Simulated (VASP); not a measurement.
The system is P.

```
CELL_PARAMETERS angstrom
0.00000 1.93819 1.93819
1.93819 0.00000 1.93819
1.93819 1.93819 0.00000
ATOMIC_POSITIONS crystal
P 0.00000 0.00000 0.00000
```

This isn't the form of P at room conditions, which is orthorhombic.

Base run:

| Quantity | Value |
| --- | --- |
| Program | VASP 6.6.1 |
| Functional | r2SCAN |
| Potentials or basis | VASP PAW PBE potentials, release 64 (P) |
| Cutoff | 550 eV |
| k mesh | 20 × 20 × 20 |
| Occupations | fermi-dirac, width 0.05 eV |
| Spin | no spin polarisation |

Its results: band gap on the k mesh zero (an odd number of electrons rules out a gap without spin polarisation); pressure 0.9 GPa.

Problem. The run is repeated on the same cell with these changes: functional from r2SCAN to PBEsol; cutoff from 550 eV to 500 eV. What comes out?

Solution. Band gap on the k mesh zero (an odd number of electrons rules out a gap without spin polarisation); pressure -3.8 GPa.

Caveats: the PAW data sets were made with another functional, which shifts forces and pressure a little; an odd number of electrons without spin polarisation forces a metal; a magnetic or distorted state may lie lower; the cell stands under tension (at least some runs).

Wall times: PBEsol single point, 14 s; r2SCAN single point, 43 s. They ran on one MPI rank of Intel Xeon 8481C. Launch command: `mpirun -np 1 vasp_std > vasp.out`. The times give a sense of scale, and aren't a controlled comparison. The hosts were shared, so the times are rough.
